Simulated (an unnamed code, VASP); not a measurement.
# ZnO2 in VASP and in the unnamed code

```
CELL_PARAMETERS angstrom
4.87085 0.11957 0.11957
0.11957 4.87085 0.11957
0.11957 0.11957 4.87085
ATOMIC_POSITIONS crystal
Zn 0.00000 0.50000 0.50000
Zn 0.50000 0.50000 0.00000
Zn 0.50000 0.00000 0.50000
Zn 0.00000 0.00000 0.00000
O 0.41246 0.08754 0.91246
O 0.08754 0.91246 0.41246
O 0.91246 0.41246 0.08754
O 0.58754 0.58754 0.58754
O 0.41246 0.41246 0.41246
O 0.08754 0.58754 0.91246
O 0.91246 0.08754 0.58754
O 0.58754 0.91246 0.08754
```

Alike in both runs: task single point; functional PBEsol; k mesh 6 × 6 × 6; occupations gaussian, width 0.05 eV; no spin polarisation.

|  | VASP | unnamed code |
| --- | --- | --- |
| version | VASP 6.6.1 | unnamed code |
| potentials or method | VASP PAW PBE potentials, release 64 (Zn, O) | scalar-relativistic, plane waves, PAW |
| plane-wave cutoff (eV) | 600 | 520 |
| valence electrons in the cell | 96 | 96 |

The unnamed code gave:

* gap on the k mesh at the Fermi level (eV): 1.29
* least direct gap on the mesh (eV): 1.67
* pressure (GPa): 0.2
* traceless stress, the component that is largest in VASP (GPa): -5.23
* rms of the force components (eV/Å): 0.387

**Question.** Estimate VASP's values.

**Answer.** gap on the k mesh at the Fermi level (eV): 1.27; least direct gap on the mesh (eV): 1.64; pressure (GPa): 1.2; traceless stress, the component that is largest in VASP (GPa): -5.28; rms of the force components (eV/Å): 0.425.

VASP's potentials were made for PBE, not for PBEsol. Atom by atom the forces differ by 0.078 eV/Å (rms over components).

How long it took:

|  | VASP | unnamed code |
| --- | --- | --- |
| wall time | not given | 7.4 s |
| run on | 1 core | 4 threads |
| processor | virtual AMD Turin | Intel Xeon Platinum 8259CL (Skylake/Cascade Lake) |
| launch command | `mpirun -np 1 vasp_std > vasp.out` | `dft run input.yaml --threads 4 --pin off --max-ram 8192MiB --backend cpu --events-out ev --progress --plain --runs-dir out` |

Each run was timed once on a shared host, so it is rough. A run may also have computed things that aren't shown. The unnamed code was a development build.
